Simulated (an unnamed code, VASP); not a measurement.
**One calculation of Ga2AsP, two programs**

The input INCAR:

```
PREC = Accurate
ENCUT = 520
EDIFF = 1E-6
ISMEAR = 0
SIGMA = 0.01
LREAL = F
LASPH = T
NELM = 60
ALGO = Normal
ISIF = 2
LWAVE = F
LCHARG = F
GGA = PE
NBANDS = 26
```

KPOINTS

```
Automatic mesh
0
Gamma
  6 6 4
```

File POSCAR:

```
Ga2AsP
1.0
    3.9381769699      0.0000000000      0.0000000000
    0.0000000000      3.9381769699      0.0000000000
    0.0000000000      0.0000000000      5.5603798377
P Ga As
1 2 1
Direct
    0.0000000000      0.0000000000      0.0000000000
    0.0000000000      0.5000000000      0.7590371077
    0.5000000000      0.0000000000      0.2409628923
    0.5000000000      0.5000000000      0.5000000000
```

Input for the unnamed code:

```yaml
crystal:
  lattice:
    - [3.9381769699, 0.0, 0.0]
    - [0.0, 3.9381769699, 0.0]
    - [0.0, 0.0, 5.5603798377]
  atoms:
    - { symbol: P, position: [0.0, 0.0, 0.0] }
    - { symbol: Ga, position: [0.0, 0.5, 0.7590371077] }
    - { symbol: As, position: [0.5, 0.5, 0.5] }
    - { symbol: Ga, position: [0.5, 0.0, 0.2409628923] }
kpoints:
  mp_grid: { grid: [6, 6, 4] }
hamiltonian:
  xc: pbe
scf:
  occupations: { method: fixed }
  n_extra_bands: 5
output:
  forces: true
  stress: true
  eigenvalues: true
```

Alike in both runs: task single point; functional PBE; k mesh 6 × 6 × 4; no spin polarisation.

|  | VASP | unnamed code |
| --- | --- | --- |
| version | VASP 6.6.1 | unnamed code |
| potentials or method | VASP PAW PBE potentials, release 64 (P, Ga_d, As) | plane waves, PAW |
| plane-wave cutoff (eV) | 520 | 420 |
| occupations | gaussian, width 0.01 eV | fixed |
| valence electrons in the cell | 36 | 46 |

```csv
,VASP,unnamed code,unnamed code less VASP
gap on the k mesh at the Fermi level (eV),1.04,1.04,+0.001
pressure (GPa),2.3,2.2,-0.10
rms of the force components (eV/Å),0.012,0.005,-0.0071
```

VASP's potentials hold 36 valence electrons a cell and the unnamed code's 46, so a difference there can come from the potentials and not from the codes.

Time and hardware:

|  | unnamed code | VASP |
| --- | --- | --- |
| wall time | 3.6 s | not given |
| run on | 2 threads | 1 core |
| processor | Arm Neoverse V2 | Intel Xeon 6975P-C (Granite Rapids) |
| launch command | `dft run input.yaml --threads 2 --pin off --max-ram 2764MiB --backend cpu --events-out ev --progress --plain --runs-dir out` | `mpirun -np 1 vasp_std > vasp.out` |

Each run was timed once on a host shared with other jobs, which can slow it. A run may also have computed things that aren't shown. The unnamed code was a development build.
